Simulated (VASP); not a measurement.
Runs of VASP 6.6.1 on Sn2F. The structure is that of space group P6/mmm (No. 191), or close to it. The cells are those of the table. The cell was generated, and may not be a known phase.

```tsv
task	cell	k mesh	cutoff (eV)	gap on the mesh (eV)	pressure (GPa)	relaxed volume (Å³/atom)
single point	a = 4.921, b = 4.921, c = 3.183 Å, angles 90.0, 90.0, 120.0°, 3 atoms	6 × 6 × 6	520	none	-0.1	-
relaxation of cell and atoms	relaxed from a = 4.272, b = 4.272, c = 4.556 Å, angles 90.0, 90.0, 120.0°, 3 atoms	6 × 6 × 4	600	none	0.1	(b)
single point	a = 4.933, b = 4.933, c = 3.150 Å, angles 90.0, 90.0, 120.0°, 3 atoms	12 × 12 × 14	600	none	-0.1	-
relaxation of cell and atoms	relaxed from a = 5.113, b = 5.113, c = 2.904 Å, angles 90.0, 90.0, 120.0°, 3 atoms	6 × 6 × 6	600	none	0.1	(a)
single point	a = 4.272, b = 4.272, c = 4.556 Å, angles 90.0, 90.0, 120.0°, 3 atoms	6 × 6 × 4	520	none	16.4	-
single point	a = 5.113, b = 5.113, c = 2.904 Å, angles 90.0, 90.0, 120.0°, 3 atoms	6 × 6 × 4	520	none	0.0	-
single point	a = 4.933, b = 4.933, c = 3.150 Å, angles 90.0, 90.0, 120.0°, 3 atoms	12 × 12 × 14	520	none	-0.2	-
relaxation of cell and atoms	relaxed from a = 4.921, b = 4.921, c = 3.183 Å, angles 90.0, 90.0, 120.0°, 3 atoms	12 × 12 × 14	600	none	0.0	22.08
```

Alike in all rows: level PBE; potentials or basis VASP PAW PBE potentials, release 64 (Sn_d, F); no spin polarisation; smearing gaussian 0.1 eV.

Task: Estimate the missing entries.

Result: (a) 22.18; (b) 21.73.

Caveats: some runs use coarse meshes; spin-orbit coupling is left out, which moves the levels of the heavy elements; a cell axis changed by over 15 % at a fixed basis, so the end point is rough (at least some runs); the stress differs along the axes, from -5 to 27 GPa (at least some runs).

A k mesh can miss the band edges, and the runs leave out spin-orbit coupling on Sn.

A gap of «none» marks levels without a gap at the run's occupations.

Wall time of the runs with 3 atoms in the input: PBE single point (5 runs), 22 s to 6.6 min each; PBE cell relaxation (3 runs), 1.7 to 7.9 min each. They ran on one MPI rank of Intel Xeon 8481C or Intel Xeon Platinum 8559C (Emerald Rapids). Launch command: `mpirun -np 1 vasp_std > vasp.out`. This isn't a like-for-like benchmark. The hosts were shared, so the times are rough.
